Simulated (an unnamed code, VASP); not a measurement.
## Ti3Al4Ni in VASP and in the unnamed code

Contents of INCAR:

```
PREC = Accurate
ENCUT = 550
EDIFF = 1E-7
ISMEAR = 0
SIGMA = 0.1
LREAL = F
LASPH = T
NELM = 300
ALGO = All
ISIF = 3
LWAVE = F
LCHARG = F
GGA = PE
IBRION = 2
NSW = 100
EDIFFG = -0.01
GGA_COMPAT = F
NELMIN = 4
ISEARCH = 1
KPAR = 4
```

Contents of KPOINTS:

```
regular mesh
0
Gamma
  6 6 10
```

The input POSCAR:

```
Ti3Al4Ni
1.0
    5.8200008000      0.0000000000      0.0000000000
    0.0000000000      5.8200008000      0.0000000000
    0.0000000000      0.0000000000      3.6196499000
Ti Al Ni
3 4 1
Direct
    0.0000000000      0.0000000000      0.5000000000
    0.0000000000      0.5000000000      0.5000000000
    0.5000000000      0.0000000000      0.5000000000
    0.7314970000      0.7314970000      0.0000000000
    0.7314970000      0.2685030000      0.0000000000
    0.2685030000      0.7314970000      0.0000000000
    0.2685030000      0.2685030000      0.0000000000
    0.5000000000      0.5000000000      0.5000000000
```

Input for the unnamed code:

```yaml
crystal:
  lattice:
    - [5.8200008, 0.0, 0.0]
    - [0.0, 5.8200008, 0.0]
    - [0.0, 0.0, 3.6196499]
  atoms:
    - { symbol: Ti, position: [0.0, 0.0, 0.5] }
    - { symbol: Ti, position: [0.0, 0.5, 0.5] }
    - { symbol: Ti, position: [0.5, 0.0, 0.5] }
    - { symbol: Al, position: [0.731497, 0.731497, 0.0] }
    - { symbol: Al, position: [0.731497, 0.268503, 0.0] }
    - { symbol: Al, position: [0.268503, 0.731497, 0.0] }
    - { symbol: Al, position: [0.268503, 0.268503, 0.0] }
    - { symbol: Ni, position: [0.5, 0.5, 0.5] }
basis:
  ecutwfc: 420
kpoints:
  mp_grid: { grid: [6, 6, 10] }
hamiltonian:
  xc: pbe
scf:
  occupations: { method: gaussian, width: 0.1 }
output:
  forces: true
  stress: true
  eigenvalues: true
relax:
  adjacent_minimum: "off"
  f_tol: 0.01
  max_steps: 80
  cell: { stress_tol: 0.05 }
```

Alike in both runs: task relaxation of cell and atoms; functional PBE; k mesh 6 × 6 × 10; occupations gaussian, width 0.1 eV; no spin polarisation.

```csv
,VASP,unnamed code
version,VASP 6.6.1,unnamed code
potentials or method,"VASP PAW PBE potentials, release 64 (Ti_sv, Al, Ni)","scalar-relativistic, plane waves, PAW"
plane-wave cutoff (eV),550,420
valence electrons in the cell,58,66
```

|  | VASP | unnamed code | unnamed code less VASP |
| --- | --- | --- | --- |
| gap on the k mesh at the Fermi level, each at its own relaxed structure (eV) | none | none | - |
| relaxed volume (Å³/atom) | 15.33 | 15.33 | 0.000 |
| relaxed length of the cell vector where the two differ most in proportion (Å) | 5.820 | 5.820 | 0.0000 |

A gap of «none» marks a metal or a gap that the smearing closes. VASP's potentials hold 58 valence electrons a cell and the unnamed code's 66, so a difference there can come from the potentials and not from the codes.

Noted on VASP's run: the relaxation stopped at its first step, so nothing moved.

Time and hardware:

|  | VASP | unnamed code |
| --- | --- | --- |
| wall time | not given | 6.7 s |
| run on | 4 cores (one MPI rank each) | 4 threads |
| processor | Intel Xeon Platinum 8259CL (Skylake/Cascade Lake) | Intel Xeon 6975P-C (Granite Rapids) |
| launch command | `mpirun -np 4 vasp_std > vasp.out` | `dft run input.yaml --threads 4 --pin off --max-ram 8192MiB --backend cpu --events-out ev --progress --plain --runs-dir out` |

Each time is that of a single run on a shared host, so it is rough. The unnamed code's time covers its whole relaxation, of 2 steps. The unnamed code was a development build.
